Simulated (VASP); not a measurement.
# Rh (Fm-3m) in VASP: further runs

Runs on Rh. Level: revPBE. Tasks: single point.

Everything below comes from runs of VASP 6.6.1. Logs are shortened: lines on timing, memory, paths and dates and some standing lists are left out, and cuts for length are marked.

### Step 1. The cell of the first run

Symmetry: Fm-3m, No. 225, cubic system. Conventional cell: a = 3.900 Å, b = 3.900 Å, c = 3.900 Å, α = 90.00°, β = 90.00°, γ = 90.00°. Within 3.6 Å of Rh (site symmetry m-3m) lie 12 Rh at 2.76 Å.

### Step 2. Single point, revPBE (14.83 Å³/atom)

Contents of INCAR:

```
SYSTEM = Rh
PREC     = Accurate       ! precision mode
ENCUT    = 500            ! plane-wave cutoff, eV
EDIFF    = 1E-6           ! SCF threshold, eV
ISMEAR   = -1             ! smearing method
SIGMA    = 0.1            ! smearing width, eV
LREAL    = .FALSE.        ! projectors in reciprocal space
LASPH    = .TRUE.         ! aspherical terms in the spheres
NELM     = 120            ! most SCF steps
ALGO     = Normal         ! electronic algorithm
ISIF     = 2              ! what is computed and relaxed
LWAVE    = .FALSE.        ! write WAVECAR
LCHARG   = .TRUE.         ! write CHGCAR
GGA      = RE             ! functional
LELF     = .TRUE.         ! ELF
LVHAR    = .TRUE.       
NBANDS   = 14             ! bands
GGA_COMPAT= .FALSE.
```

Contents of KPOINTS:

```
regular mesh
0
G
  23 23 23
  0 0 0
```

Contents of POSCAR:

```
Rh
1.0
    0.0000000000      1.9498225484      1.9498225484
    1.9498225484      0.0000000000      1.9498225484
    1.9498225484      1.9498225484      0.0000000000
Rh
1
Direct
    0.0000000000      0.0000000000      0.0000000000
```

Potentials or basis: VASP PAW PBE potentials, release 64 (Rh_pv).

On the command line:

```
cat potpaw_PBE.64/Rh_pv/POTCAR > POTCAR
mpirun -np 1 vasp_std > vasp.out
```

OUTCAR:

```text
SYSTEM = Rh
   PREC = Accurate
   ENCUT = 500
   EDIFF = 1E-6
   ISMEAR = -1
   LREAL = .FALSE.
   LASPH = .TRUE.
   NELM = 120
   ISIF = 2
   GGA = RE

 ion  position               nearest neighbor table
   1  0.000  0.000  0.000-

  LATTYP: Found a face centered cubic cell.
 ALAT       =     3.8996450968

  Lattice vectors:

 A1 = (   0.0000000000,   1.9498225484,   1.9498225484)
 A2 = (   1.9498225484,   0.0000000000,   1.9498225484)
 A3 = (   1.9498225484,   1.9498225484,   0.0000000000)

Analysis of symmetry for initial positions (statically):
=====================================================================
 Subroutine PRICEL returns:
 Original cell was already a primitive cell.

 Routine SETGRP: Setting up the symmetry group for a
 face centered cubic supercell.

 Subroutine GETGRP returns: Found 48 space group operations
 (whereof 48 operations were pure point group operations)
 out of a pool of 48 trial point group operations.

The static configuration has the point symmetry O_h .

Analysis of symmetry for dynamics (positions and initial velocities):
=====================================================================
 Subroutine PRICEL returns:
 Original cell was already a primitive cell.

 Routine SETGRP: Setting up the symmetry group for a
 face centered cubic supercell.

 Subroutine GETGRP returns: Found 48 space group operations
 (whereof 48 operations were pure point group operations)
 out of a pool of 48 trial point group operations.

The dynamic configuration has the point symmetry O_h .

 Subroutine INISYM returns: Found 48 space group operations
 (whereof 48 operations are pure point group operations),
 and found     1 'primitive' translations

----------------------------------------------------------------------------------------

                                     Primitive cell

  volume of cell :      14.8257

  direct lattice vectors                    reciprocal lattice vectors
     0.000000000  1.949822548  1.949822548    -0.256433592  0.256433592  0.256433592
     1.949822548  0.000000000  1.949822548     0.256433592 -0.256433592  0.256433592
     1.949822548  1.949822548  0.000000000     0.256433592  0.256433592 -0.256433592

  length of vectors
     2.757465492  2.757465492  2.757465492     0.444156010  0.444156010  0.444156010

  position of ions in fractional coordinates (direct lattice)
[... 82 lines left out ...]
   NFREE  =      0    steps in history (QN), initial steepest desc. (CG)
   ISIF   =      2    stress and relaxation
   ISYM   =      2    0-nonsym 1-usesym 2-fastsym
   POTIM  = 0.5000    time-step for ionic-motion
   TEBEG  =    0.0;   TEEND  =   0.0 temperature during run
   PSTRESS=    0.0 pullay stress
   NELECT =      15.0000    total number of electrons
   NUPDOWN=      -1.0000    fix difference up-down
   EMIN   =  10.00;   EMAX   =-10.00  energy-range for DOS
   EFERMI =   0.00;   METHOD = LEGACY
   ISMEAR =    -1;   SIGMA  =   0.10  broadening in eV -4-tet -1-fermi 0-gaus
   EFERMI_NEDOS =   21; number of points for ismear=-14 and -15
   IALGO  =     38    algorithm
   IMIX   =      4    mixing-type and parameters
     AMIX     =   0.40;   BMIX     =  1.00
     AMIX_MAG =   1.60;   BMIX_MAG =  1.00
  volume/ion in A,a.u.               =      14.83       100.05
  Fermi-wavevector in a.u.,A,eV,Ry     =   1.643489  3.105744 36.750104  2.701056
  Thomas-Fermi vector in A             =   2.733615
   LORBIT       =      0    0 simple, 1 ext, 2 COOP (PROOUT), +10 PAW based schemes
   GGA     = RE    functional components
   LHFCALC =     F    Hartree Fock is set to
   AEXX    =    0.0000 exact exchange contribution
   IVDW    =     0    specifies the selected vdW correction
   LEPSILON=     F    determine dielectric tensor
   LRPA    =     F    only Hartree local field effects (RPA)
 non-spin polarized calculation
  energy-cutoff  :      500.00
  volume of cell :       14.83
 maximum number of plane-waves:       388
   NGX =  9   NGY =  9   NGZ =  9

 number of electron      14.9999992 magnetization

 Free energy of the ion-electron system (eV)
  ---------------------------------------------------
  ext. energy  EPLUGINS =         0.00000000
  ---------------------------------------------------
  free energy    TOTEN  =        -6.75816794 eV

  energy without entropy =       -6.70692053  energy(sigma->0) =       -6.73254423

 E-fermi :  10.6256     XC(G=0): -13.4756

 val. band max:       10.6179009790   @ k =   0.3043   0.3043   0.0000
 cond. band min:      10.6264085105   @ k =  -0.4783   0.2609   0.1304
 fundamental gap:      0.0085075315
 Fermi energy:        10.6256325309

 k-point     1 :       0.0000    0.0000    0.0000
  band No.  band energies     occupation
      1     -35.6118      2.00000
      2     -35.6118      2.00000
      3     -35.6118      2.00000
      4       3.2513      2.00000
      5       7.9066      2.00000
      6       7.9066      2.00000
      7       7.9066      2.00000
      8       9.7489      1.99969
      9       9.7489      1.99969
     10      26.6603      0.00000
     11      31.4540      0.00000
     12      31.7145      0.00000
     13      31.7145      0.00000
     14      31.7145      0.00000
[... 377 lines left out ...]
      1     -36.1694      2.00000
      2     -35.6984      2.00000
      3     -35.6923      2.00000
      4       5.1877      2.00000
      5       7.7986      2.00000
      6       7.8852      2.00000
      7      10.5345      1.42645
      8      11.1084      0.01588
      9      12.1272      0.00000
     10      18.5609      0.00000
     11      26.2141      0.00000
     12      30.9685      0.00000
     13      31.2083      0.00000
     14      31.4530      0.00000

 [... further k-points ...]

------------------------ aborting loop because EDIFF is reached ----------------------------------------

  FORCE on cell =-STRESS in cart. coord.  units (eV):
  Direction    XX          YY          ZZ          XY          YZ          ZX
  --------------------------------------------------------------------------------------
  -------------------------------------------------------------------------------------
  Total       -0.7735272     -0.7735272     -0.7735272     -0.0000000     -0.0000000      0.0000000
  in kB      -83.5931892    -83.5931892    -83.5931892     -0.0000000     -0.0000000      0.0000000
  external PRESSURE =     -83.5931892 kB  Pullay stress =       0.0000000 kB

 VOLUME and BASIS-vectors are now :
 -----------------------------------------------------------------------------
  energy-cutoff  :      500.00
  volume of cell :       14.83
      direct lattice vectors                 reciprocal lattice vectors
     0.000000000  1.949822548  1.949822548    -0.256433592  0.256433592  0.256433592
     1.949822548  0.000000000  1.949822548     0.256433592 -0.256433592  0.256433592
     1.949822548  1.949822548  0.000000000     0.256433592  0.256433592 -0.256433592

 POSITION                                       TOTAL-FORCE (eV/Angst)
 -----------------------------------------------------------------------------------
      0.00000      0.00000      0.00000         0.000000      0.000000      0.000000
 -----------------------------------------------------------------------------------
    total drift:                                0.000000     -0.000000      0.000000

  FREE ENERGIE OF THE ION-ELECTRON SYSTEM (eV)
  ---------------------------------------------------
  free  energy   TOTEN  =        -6.7581679379 eV

  energy  without entropy=       -6.7069205280  energy(sigma->0) =       -6.73254423
```

Wall time 56 s (1 thread of Intel Xeon 8481C, shared host); peak memory 0.18 GiB.

What came out:

```yaml
Free_energy: -6.7582 eV
Pressure: -8.4 GPa
Band_gap_on_the_k_mesh: zero (an odd number of electrons rules out a gap without spin polarisation)
```

Caveat: the cell stands under tension; the PAW data sets were made with another functional, which shifts forces and pressure a little.

### Step 3. Single point, revPBE, collinear spin, ferromagnetic start

This run uses another cell than the first one, of 14.24 Å³/atom.

Contents of INCAR:

```
SYSTEM = Rh
ALGO = Normal ; EDIFF = 1E-6
ENCUT = 520 ; GGA = RE
ISIF = 2 ; ISMEAR = -1
ISPIN = 2 ; LASPH = .True.
LCHARG = .True. ; LELF = .True.
LMAXMIX = 4 ; LORBIT = 11
LREAL = .False. ; LVHAR = .True.
LWAVE = .False. ; MAGMOM = 1
NBANDS = 18 ; NELM = 150
PREC = Accurate ; SIGMA = 0.05
```

Contents of KPOINTS:

```
k-points
0
Gamma
  23 23 23
  0 0 0
```

Contents of POSCAR:

```
Rh
1.0
    0.0000000000      1.9236023117      1.9236023117
    1.9236023117      0.0000000000      1.9236023117
    1.9236023117      1.9236023117      0.0000000000
Rh
1
Direct
    0.0000000000      0.0000000000      0.0000000000
```

Potentials or basis: VASP PAW PBE potentials, release 64 (Rh_pv).

On the command line:

```
cat potpaw_PBE.64/Rh_pv/POTCAR > POTCAR
mpirun -np 1 vasp_std > vasp.out
```

OUTCAR:

```text
SYSTEM = Rh
   EDIFF = 1E-6
   ENCUT = 520
   GGA = RE
   ISIF = 2
   ISMEAR = -1
   ISPIN = 2
   LASPH = .True.
   LORBIT = 11
   LREAL = .False.
   NELM = 150
   PREC = Accurate

 ion  position               nearest neighbor table
   1  0.000  0.000  0.000-

  LATTYP: Found a face centered cubic cell.
 ALAT       =     3.8472046234

  Lattice vectors:

 A1 = (   0.0000000000,   1.9236023117,   1.9236023117)
 A2 = (   1.9236023117,   0.0000000000,   1.9236023117)
 A3 = (   1.9236023117,   1.9236023117,   0.0000000000)

Analysis of symmetry for initial positions (statically):
=====================================================================
 Subroutine PRICEL returns:
 Original cell was already a primitive cell.

 Routine SETGRP: Setting up the symmetry group for a
 face centered cubic supercell.

 Subroutine GETGRP returns: Found 48 space group operations
 (whereof 48 operations were pure point group operations)
 out of a pool of 48 trial point group operations.

The static configuration has the point symmetry O_h .

Analysis of symmetry for dynamics (positions and initial velocities):
=====================================================================
 Subroutine PRICEL returns:
 Original cell was already a primitive cell.

 Routine SETGRP: Setting up the symmetry group for a
 face centered cubic supercell.

 Subroutine GETGRP returns: Found 48 space group operations
 (whereof 48 operations were pure point group operations)
 out of a pool of 48 trial point group operations.

The dynamic configuration has the point symmetry O_h .

Analysis of structural, dynamic, and magnetic symmetry:
=====================================================================
 Subroutine PRICEL returns:
[... 133 lines left out ...]
   LHFCALC =     F    Hartree Fock is set to
   AEXX    =    0.0000 exact exchange contribution
   IVDW    =     0    specifies the selected vdW correction
   LEPSILON=     F    determine dielectric tensor
   LRPA    =     F    only Hartree local field effects (RPA)
 spin polarized calculation
  energy-cutoff  :      520.00
  volume of cell :       14.24
 maximum number of plane-waves:       392
   NGX = 11   NGY = 11   NGZ = 11

 number of electron      14.9999999 magnetization      -0.0008640

 number of electron      14.9999999 magnetization       0.0003729

 Free energy of the ion-electron system (eV)
  ---------------------------------------------------
  ext. energy  EPLUGINS =         0.00000000
  ---------------------------------------------------
  free energy    TOTEN  =        -6.75576378 eV

  energy without entropy =       -6.74451998  energy(sigma->0) =       -6.75014188

 E-fermi :  11.3325     XC(G=0): -13.7362

 val. band max:       11.3305273881   @ k =  -0.4783   0.3913   0.0000
 cond. band min:      11.3548009760   @ k =  -0.3043   0.0435   0.0000
 fundamental gap:      0.0242735878
 Fermi energy:        11.3324816077

 spin component 1

 k-point     1 :       0.0000    0.0000    0.0000
  band No.  band energies     occupation
      1     -34.9835      1.00000
      2     -34.9835      1.00000
      3     -34.9835      1.00000
      4       3.6610      1.00000
      5       8.4272      1.00000
      6       8.4272      1.00000
[... 493 lines left out ...]
     17      43.0953      0.00000
     18      49.2038      0.00000

 [... further k-points ...]

 spin component 2

 k-point     1 :       0.0000    0.0000    0.0000
  band No.  band energies     occupation
      1     -34.9831      1.00000
      2     -34.9831      1.00000
      3     -34.9831      1.00000
      4       3.6610      1.00000
      5       8.4275      1.00000
      6       8.4275      1.00000
[... 493 lines left out ...]
     17      43.0954      0.00000
     18      49.2020      0.00000

 [... further k-points ...]

------------------------ aborting loop because EDIFF is reached ----------------------------------------

  FORCE on cell =-STRESS in cart. coord.  units (eV):
  Direction    XX          YY          ZZ          XY          YZ          ZX
  --------------------------------------------------------------------------------------
  -------------------------------------------------------------------------------------
  Total        0.0029488      0.0029488      0.0029488      0.0000000      0.0000000     -0.0000000
  in kB        0.3318744      0.3318744      0.3318744      0.0000000      0.0000000     -0.0000000
  external PRESSURE =       0.3318744 kB  Pullay stress =       0.0000000 kB

 VOLUME and BASIS-vectors are now :
 -----------------------------------------------------------------------------
  energy-cutoff  :      520.00
  volume of cell :       14.24
      direct lattice vectors                 reciprocal lattice vectors
     0.000000000  1.923602312  1.923602312    -0.259928987  0.259928987  0.259928987
     1.923602312  0.000000000  1.923602312     0.259928987 -0.259928987  0.259928987
     1.923602312  1.923602312  0.000000000     0.259928987  0.259928987 -0.259928987

 POSITION                                       TOTAL-FORCE (eV/Angst)
 -----------------------------------------------------------------------------------
      0.00000      0.00000      0.00000        -0.000000      0.000000      0.000000
 -----------------------------------------------------------------------------------
    total drift:                                0.000000      0.000000      0.000000

  FREE ENERGIE OF THE ION-ELECTRON SYSTEM (eV)
  ---------------------------------------------------
  free  energy   TOTEN  =        -6.7557637831 eV

  energy  without entropy=       -6.7445199798  energy(sigma->0) =       -6.75014188

 total charge

# of ion       s       p       d       tot
------------------------------------------
    1        0.401   6.278   7.053  13.731

 magnetization (x)

# of ion       s       p       d       tot
------------------------------------------
    1       -0.000  -0.000   0.000   0.000
```

OSZICAR:

```text
N       E                     dE             d eps       ncg     rms          rms(c)
DAV:   1     0.133157605344E+03    0.13316E+03   -0.82852E+03 26330   0.925E+02
DAV:   2    -0.453187126398E+01   -0.13769E+03   -0.13023E+03 28098   0.294E+02
DAV:   3    -0.711729425784E+01   -0.25854E+01   -0.25704E+01 29710   0.426E+01
DAV:   4    -0.712613763496E+01   -0.88434E-02   -0.88426E-02 29100   0.252E+00
DAV:   5    -0.712619032763E+01   -0.52693E-04   -0.52693E-04 28394   0.174E-01    0.960E+00
DAV:   6    -0.676361975885E+01    0.36257E+00   -0.47799E-01 27280   0.937E+00    0.332E+00
DAV:   7    -0.675715492842E+01    0.64648E-02   -0.18772E-02 28154   0.147E+00    0.170E+00
DAV:   8    -0.675588165391E+01    0.12733E-02   -0.19351E-03 28252   0.474E-01    0.947E-01
DAV:   9    -0.675566461401E+01    0.21704E-03   -0.70372E-04 27998   0.290E-01    0.137E-01
DAV:  10    -0.675574108199E+01   -0.76468E-04   -0.46023E-05 28196   0.733E-02    0.562E-02
DAV:  11    -0.675576220886E+01   -0.21127E-04   -0.90633E-06 27904   0.342E-02    0.114E-02
DAV:  12    -0.675576392822E+01   -0.17194E-05   -0.67285E-07 20852   0.890E-03    0.370E-03
DAV:  13    -0.675576378313E+01    0.14509E-06   -0.11564E-07 14102   0.332E-03
   1 F= -.67557638E+01 E0= -.67501419E+01  d E =-.112438E-01  mag=    -0.0000
```

stdout:

```text
POSCAR found type information on POSCAR Rh
 POSCAR found :  1 types and       1 ions
 scaLAPACK will be used
 -----------------------------------------------------------------------------
|                                                                             |
|                                                                             |
|     You enforced a specific xc type in the INCAR file but a different       |
|     I HOPE YOU KNOW WHAT YOU ARE DOING!                                     |
|                                                                             |
 -----------------------------------------------------------------------------

 LDA part: xc-table for (Slater+PW92), standard interpolation
 POSCAR, INCAR and KPOINTS ok, starting setup
 FFT: planning ... GRIDC
 FFT: planning ... GRID_SOFT
 FFT: planning ... GRID
 WAVECAR not read
 entering main loop
```

It took 94 s on 1 thread of Intel Xeon Platinum 8559C (Emerald Rapids), shared host; peak memory 0.23 GiB.

What came out:

```
Free energy                                           : -6.7558 eV
Pressure                                              : 0.0 GPa
Net moment                                            : 0.00 μB per cell
Valence electrons inside the program's atomic spheres : Rh 13.73
```

Levels at points of the mesh, in eV from the Fermi level:
Spin up:
```tsv
k point	band 4	band 5	band 6	band 7	band 8	band 9	band 10	band 11
(0.00, 0.00, 0.00)	-7.67	-2.91	-2.91	-2.91	-0.94	-0.94	16.02	20.69
```
Spin down:
| k point | band 3 | band 4 | band 5 | band 6 | band 7 | band 8 | band 9 | band 10 | band 11 | band 12 |
| --- | --- | --- | --- | --- | --- | --- | --- | --- | --- | --- |
| (0.00, 0.00, 0.00) | -46.32 | -7.67 | -2.90 | -2.90 | -2.90 | -0.94 | -0.94 | 16.02 | 20.69 | 21.30 |

Caveat: the PAW data sets were made with another functional, which shifts forces and pressure a little.

The gap in the log of VASP goes by the Fermi energy; the results here count the filled bands.